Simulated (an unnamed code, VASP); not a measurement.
## PtS2 in VASP and in the unnamed code

```xyz
3
Lattice="3.4672 0.0000 0.0000 -1.7336 3.0027 0.0000 0.0000 0.0000 29.6850" Properties=species:S:1:pos:R:3 pbc="T T T"
Pt    0.0000    0.0000    9.0000
S     0.0000    2.0018   10.2786
S     1.7336    1.0009    7.7214
```

Change from the starting cell: hydrostatic strain -2.0%.

Alike in both runs: task single point; functional PBE; k mesh 12 × 12 × 1; occupations fermi-dirac, width 0.02 eV; no spin polarisation.

```csv
,VASP,unnamed code
version,VASP 6.6.1,unnamed code
potentials or method,"VASP PAW PBE potentials, release 64 (Pt, S)","plane waves, PAW"
plane-wave cutoff (eV),520,420
valence electrons in the cell,22,30
```

VASP gave:

| Quantity | Value |
| --- | --- |
| gap on the k mesh at the Fermi level (eV) | 1.86 |
| rms of the force components (eV/Å) | 0.054 |

Task: Estimate the unnamed code's values.

Result: gap on the k mesh at the Fermi level (eV): 1.86; rms of the force components (eV/Å): 0.074.

Atom by atom the forces differ by 0.020 eV/Å (rms over components). The functional is the same, so the differences come from potentials, cutoffs and numerics. VASP's potentials hold 22 valence electrons a cell and the unnamed code's 30, so a difference there can come from the potentials and not from the codes.

Neither program's run includes spin-orbit coupling.

How long it took:

- unnamed code: 3.6 s of wall time on 2 threads of an AMD EPYC 7R13 (Zen 3), started by `dft run input.yaml --threads 2 --pin off --max-ram 20275MiB --backend cpu --events-out ev --progress --plain --runs-dir out`.

Each time is that of a single run on a host shared with other jobs, which can slow it. A run may also have computed things that aren't shown. The unnamed code was a development build.
